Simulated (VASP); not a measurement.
# Ga3Sb (P1) in VASP: single point with PBE

Aim: the single point of Ga3Sb with PBE.

Everything below comes from runs of VASP 6.6.1. Logs are shortened: lines on timing, memory, paths and dates and some standing lists are left out, and cuts for length are marked.

## 1. The cell of the first run

The typed cell holds 4 atoms: a = 5.707 Å, b = 5.657 Å, c = 5.623 Å, α = 135.09°, β = 134.74°, γ = 65.87°.

## 2. Single point, PBE

Input file INCAR:

```
SYSTEM = Ga3Sb
ALGO = Fast ; EDIFF = 1E-7
ENCUT = 520 ; GGA = PE
ISIF = 2 ; ISMEAR = 0
LASPH = .True. ; LCHARG = .False.
LREAL = .False. ; LWAVE = .False.
NBANDS = 30 ; NELM = 60
PREC = Accurate ; SIGMA = 0.1
```

Input file KPOINTS:

```
k-points
0
Gamma
  8 8 10
  0 0 0
```

Input file POSCAR:

```
Ga3Sb
1.0
   -2.1663035178      2.2355012328      4.7837803967
    2.1768057997     -2.1594491492      4.7540546699
    2.1316198708      2.1247655022     -4.7492920627
Ga Sb
3 1
Direct
    0.7334914133      0.2470501042      0.4865546657
    0.2783381382      0.7467488515      0.5360117307
    0.5246407021      0.5064318203      0.0430161733
   -0.0078591349      0.0201597797     -0.0046949989
```

Potentials or basis: VASP PAW PBE potentials, release 64 (Ga_d, Sb).

Launch:

```bash
> cat potpaw_PBE.64/Ga_d/POTCAR potpaw_PBE.64/Sb/POTCAR > POTCAR
> mpirun -np 1 vasp_std > vasp.out
```

OUTCAR:

```text
SYSTEM = Ga3Sb
   EDIFF = 1E-7
   ENCUT = 520
   GGA = PE
   ISIF = 2
   ISMEAR = 0
   LASPH = .True.
   LREAL = .False.
   NELM = 60
   PREC = Accurate

 ion  position               nearest neighbor table
   1  0.733  0.247  0.487-   2 2.89   4 3.12   4 3.19   4 3.26   4 3.33
   2  0.278  0.747  0.536-   1 2.89   4 3.10   4 3.15   4 3.22
   3  0.525  0.506  0.043-   4 2.90   4 2.95   4 3.19   4 3.24
   4  0.992  0.020  0.995-   3 2.90   3 2.95   2 3.10   1 3.12   2 3.15   1 3.19   3 3.19   2 3.22
                             3 3.24   1 3.26   1 3.33

  LATTYP: Found a triclinic cell.
 ALAT       =     4.3085679055
 B/A-ratio  =     1.4113455808
 C/A-ratio  =     1.3129876436
 COS(alpha) =     0.0043264630
 COS(beta)  =     0.3887811374
 COS(gamma) =     0.6970742576

  Lattice vectors:

 A1 = (   4.3084256705,  -0.0346836470,   0.0047626072)
 A2 = (   4.2737420235,   4.3255830880,   0.0392509412)
 A3 = (   2.1768057997,  -2.1594491492,   4.7540546699)

Analysis of symmetry for initial positions (statically):
=====================================================================
 Subroutine PRICEL returns:
 Original cell was already a primitive cell.

 Routine SETGRP: Setting up the symmetry group for a
 triclinic supercell.

 Subroutine GETGRP returns: Found  1 space group operations
 (whereof  1 operations were pure point group operations)
 out of a pool of  2 trial point group operations.

The static configuration has the point symmetry C_1 .

Analysis of symmetry for dynamics (positions and initial velocities):
=====================================================================
 Subroutine PRICEL returns:
 Original cell was already a primitive cell.

 Routine SETGRP: Setting up the symmetry group for a
 triclinic supercell.

 Subroutine GETGRP returns: Found  1 space group operations
 (whereof  1 operations were pure point group operations)
 out of a pool of  2 trial point group operations.

The dynamic configuration has the point symmetry C_1 .

 Subroutine INISYM returns: Found  1 space group operations
 (whereof  1 operations are pure point group operations),
 and found     1 'primitive' translations

----------------------------------------------------------------------------------------

                                     Primitive cell

  volume of cell :      89.5768

  direct lattice vectors                    reciprocal lattice vectors
    -2.166303518  2.235501233  4.783780397     0.001725930  0.228542630  0.103021359
     2.176805800 -2.159449149  4.754054670     0.231995933  0.001018196  0.104582022
     2.131619871  2.124765502 -4.749292063     0.233967042  0.231221474 -0.002101322

  length of vectors
     5.707441772  5.657096421  5.622651226     0.250695259  0.254480940  0.328950395

  position of ions in fractional coordinates (direct lattice)
     0.733491413  0.247050104  0.486554666
     0.278338138  0.746748852  0.536011731
     0.524640702  0.506431820  0.043016173
     0.992140865  0.020159780  0.995305001

  ion indices of the primitive-cell ions
   primitive index   ion index
                 1           1
                 2           2
                 3           3
                 4           4

----------------------------------------------------------------------------------------

 KPOINTS: k-points

Automatic generation of k-mesh.
 Grid dimensions read from file:
 generate k-points for:    8    8   10

 Generating k-lattice:

  Cartesian coordinates                     Fractional coordinates (reciprocal lattice)
     0.000215741  0.028567829  0.012877670     0.125000000  0.000000000 -0.000000000
     0.028999492  0.000127274  0.013072753     0.000000000  0.125000000 -0.000000000
     0.023396704  0.023122147 -0.000210132     0.000000000 -0.000000000  0.100000000

  Length of vectors
     0.031336907  0.031810118  0.032895040

  Shift w.r.t. Gamma in fractional coordinates (k-lattice)
     0.000000000  0.000000000  0.000000000

 Subroutine IBZKPT returns following result:
 ===========================================

 Found    324 irreducible k-points:

 Following reciprocal coordinates:
            Coordinates               Weight
  0.000000  0.000000  0.000000      1.000000
  0.125000  0.000000 -0.000000      2.000000
  0.250000  0.000000 -0.000000      2.000000
  0.375000  0.000000  0.000000      2.000000
  0.500000  0.000000 -0.000000      1.000000
 -0.000000  0.125000  0.000000      2.000000
[... 16 lines left out ...]
  0.125000  0.375000  0.000000      2.000000
  0.250000  0.375000  0.000000      2.000000
 [... further k-points ...]
   k-points           NKPTS =    324   k-points in BZ     NKDIM =    324   number of bands    NBANDS=     30
   number of dos      NEDOS =    301   number of ions     NIONS =      4
   total plane-waves  NPLWV =  74088
   dimension x,y,z NGX =    42 NGY =   42 NGZ =   42
   dimension x,y,z NGXF=    84 NGYF=   84 NGZF=   84
   ions per type =               3   1
   NGX,Y,Z   is equivalent  to a cutoff of  12.23, 12.34, 12.42 a.u.
   NGXF,Y,Z  is equivalent  to a cutoff of  24.47, 24.69, 24.84 a.u.
 SYSTEM =  Ga3Sb
   PREC   = accura    normal or accurate (medium, high low for compatibility)
   ISTART =      0    job   : 0-new  1-cont  2-samecut
   ICHARG =      2    charge: 1-file 2-atom 10-const
   ISPIN  =      1    spin polarized calculation?
   LNONCOLLINEAR =      F non collinear calculations
   LSORBIT =      F    spin-orbit coupling
   LASPH  =      T    aspherical Exc in radial PAW
   ENCUT  =  520.0 eV  38.22 Ry    6.18 a.u.  10.61 10.52 10.45*2*pi/ulx,y,z
   NELM   =     60;   NELMIN=  2; NELMDL= -5     # of ELM steps
   EDIFF  = 0.1E-06   stopping-criterion for ELM
   LREAL  =      F    real-space projection
   EDIFFG = 0.1E-05   stopping-criterion for IOM
   NSW    =      0    number of steps for IOM
   IBRION =     -1    ionic relax: 0-MD 1-quasi-New 2-CG
   NFREE  =      0    steps in history (QN), initial steepest desc. (CG)
   ISIF   =      2    stress and relaxation
   ISYM   =      2    0-nonsym 1-usesym 2-fastsym
   POTIM  = 0.5000    time-step for ionic-motion
   TEBEG  =    0.0;   TEEND  =   0.0 temperature during run
   PSTRESS=    0.0 pullay stress
   NELECT =      44.0000    total number of electrons
   NUPDOWN=      -1.0000    fix difference up-down
   EMIN   =  10.00;   EMAX   =-10.00  energy-range for DOS
   EFERMI =   0.00;   METHOD = LEGACY
   ISMEAR =     0;   SIGMA  =   0.10  broadening in eV -4-tet -1-fermi 0-gaus
   EFERMI_NEDOS =   21; number of points for ismear=-14 and -15
   IALGO  =     68    algorithm
   IMIX   =      4    mixing-type and parameters
     AMIX     =   0.40;   BMIX     =  1.00
     AMIX_MAG =   1.60;   BMIX_MAG =  1.00
  volume/ion in A,a.u.               =      22.39       151.12
  Fermi-wavevector in a.u.,A,eV,Ry     =   1.291697  2.440953 22.701048  1.668480
  Thomas-Fermi vector in A             =   2.423450
   LORBIT       =      0    0 simple, 1 ext, 2 COOP (PROOUT), +10 PAW based schemes
   GGA     = PE    functional components
   LHFCALC =     F    Hartree Fock is set to
   AEXX    =    0.0000 exact exchange contribution
   IVDW    =     0    specifies the selected vdW correction
   LEPSILON=     F    determine dielectric tensor
   LRPA    =     F    only Hartree local field effects (RPA)
 non-spin polarized calculation
 RMM-DIIS sequential band-by-band and
 Gauss-broadening in eV      SIGMA  =   0.10
  energy-cutoff  :      520.00
  volume of cell :       89.58
 maximum number of plane-waves:      2437
   NGX = 21   NGY = 21   NGZ = 21

 number of electron      44.0000003 magnetization

 Free energy of the ion-electron system (eV)
  ---------------------------------------------------
  ext. energy  EPLUGINS =         0.00000000
  ---------------------------------------------------
  free energy    TOTEN  =       -12.49692065 eV

  energy without entropy =      -12.48730053  energy(sigma->0) =      -12.49211059

 E-fermi :   5.8111     XC(G=0): -10.4109

 val. band max:        5.7994987964   @ k =  -0.1250   0.3750   0.4000
 cond. band min:       5.8124393866   @ k =  -0.2500  -0.3750   0.3000
 fundamental gap:      0.0129405903
 Fermi energy:         5.8111009217

 k-point     1 :       0.0000    0.0000    0.0000
  band No.  band energies     occupation
      1      -9.1391      2.00000
      2      -9.0829      2.00000
      3      -9.0760      2.00000
      4      -9.0385      2.00000
      5      -9.0354      2.00000
      6      -9.0216      2.00000
[... 22 lines left out ...]
     29      13.3242      0.00000
     30      13.8039      0.00000

 k-point     2 :       0.1250    0.0000   -0.0000
  band No.  band energies     occupation
      1      -9.1307      2.00000
      2      -9.0822      2.00000
      3      -9.0664      2.00000
      4      -9.0404      2.00000
      5      -9.0370      2.00000
      6      -9.0189      2.00000
[... 22 lines left out ...]
     29      13.9056      0.00000
     30      14.4065      0.00000

 k-point     3 :       0.2500    0.0000   -0.0000
  band No.  band energies     occupation
      1      -9.1075      2.00000
      2      -9.0748      2.00000
      3      -9.0471      2.00000
      4      -9.0405      2.00000
      5      -9.0365      2.00000
      6      -9.0157      2.00000
[... 22 lines left out ...]
     29      12.2000      0.00000
     30      12.6723      0.00000

 k-point     4 :       0.3750    0.0000    0.0000
  band No.  band energies     occupation
      1      -9.0775      2.00000
      2      -9.0622      2.00000
      3      -9.0404      2.00000
      4      -9.0282      2.00000
      5      -9.0262      2.00000
      6      -9.0134      2.00000
[... 22 lines left out ...]
     29      10.9003      0.00000
     30      11.0404      0.00000

 k-point     5 :       0.5000    0.0000   -0.0000
  band No.  band energies     occupation
      1      -9.0622      2.00000
      2      -9.0530      2.00000
      3      -9.0374      2.00000
      4      -9.0236      2.00000
      5      -9.0190      2.00000
      6      -9.0109      2.00000
[... 22 lines left out ...]
     29       9.6245      0.00000
     30      12.2969      0.00000
[... 526 lines left out ...]
     29      11.6732      0.00000
     30      12.7896      0.00000

 k-point    22 :      -0.0000    0.3750    0.0000
  band No.  band energies     occupation
      1      -9.0752      2.00000
      2      -9.0668      2.00000
      3      -9.0559      2.00000
      4      -9.0275      2.00000
      5      -9.0219      2.00000
      6      -9.0112      2.00000
[... 22 lines left out ...]
     29      11.0995      0.00000
     30      11.2839      0.00000

 k-point    23 :       0.1250    0.3750    0.0000
  band No.  band energies     occupation
      1      -9.0737      2.00000
      2      -9.0676      2.00000
      3      -9.0628      2.00000
      4      -9.0285      2.00000
      5      -9.0217      2.00000
      6      -9.0119      2.00000
[... 22 lines left out ...]
     29      10.8816      0.00000
     30      12.0907      0.00000

 k-point    24 :       0.2500    0.3750    0.0000
  band No.  band energies     occupation
      1      -9.0804      2.00000
      2      -9.0750      2.00000
      3      -9.0608      2.00000
      4      -9.0383      2.00000
      5      -9.0226      2.00000
      6      -9.0151      2.00000
[... 22 lines left out ...]
     29      11.5217      0.00000
     30      13.0886      0.00000

 [... further k-points ...]

------------------------ aborting loop because EDIFF is reached ----------------------------------------

  FORCE on cell =-STRESS in cart. coord.  units (eV):
  Direction    XX          YY          ZZ          XY          YZ          ZX
  --------------------------------------------------------------------------------------
  -------------------------------------------------------------------------------------
  Total        0.0239518     -0.0253213     -0.4057147      0.2739193      0.2200831     -0.0089068
  in kB        0.4284029     -0.4528984     -7.2566408      4.8993401      3.9364217     -0.1593084
  external PRESSURE =      -2.4270454 kB  Pullay stress =       0.0000000 kB

 VOLUME and BASIS-vectors are now :
 -----------------------------------------------------------------------------
  energy-cutoff  :      520.00
  volume of cell :       89.58
      direct lattice vectors                 reciprocal lattice vectors
    -2.166303518  2.235501233  4.783780397     0.001725930  0.228542630  0.103021359
     2.176805800 -2.159449149  4.754054670     0.231995933  0.001018196  0.104582022
     2.131619871  2.124765502 -4.749292063     0.233967042  0.231221474 -0.002101322

 POSITION                                       TOTAL-FORCE (eV/Angst)
 -----------------------------------------------------------------------------------
     -0.01404      2.14004      2.37256         0.020331      0.216796      0.041657
      2.16514      0.14856      2.33592        -0.010117     -0.178674      0.082685
      0.05757      0.17062      4.71307        -0.064169     -0.345196     -0.013440
      0.01622      4.28919      0.11503         0.053955      0.307074     -0.110902
 -----------------------------------------------------------------------------------
    total drift:                               -0.000421      0.000473     -0.000463

  FREE ENERGIE OF THE ION-ELECTRON SYSTEM (eV)
  ---------------------------------------------------
  free  energy   TOTEN  =       -12.4969206455 eV

  energy  without entropy=      -12.4873005307  energy(sigma->0) =      -12.49211059
```

Wall time 26 min (1 thread of Intel Xeon 8259CL, shared host); peak memory 0.8 GiB.

Results:

```
Free energy            : -12.4969 eV
Pressure               : -0.2 GPa
Largest force          : 0.351 eV/Å
Band gap on the k mesh : zero (bands 22 and 23 overlap by 3.83 eV)
```

Forces on the atoms (eV/Å):
```
Ga   0.020  0.217  0.042
Ga  -0.010 -0.179  0.083
Ga  -0.064 -0.345 -0.013
Sb   0.054  0.307 -0.111
```

Caveat: spin-orbit coupling is left out, which moves the levels of the heavy elements.
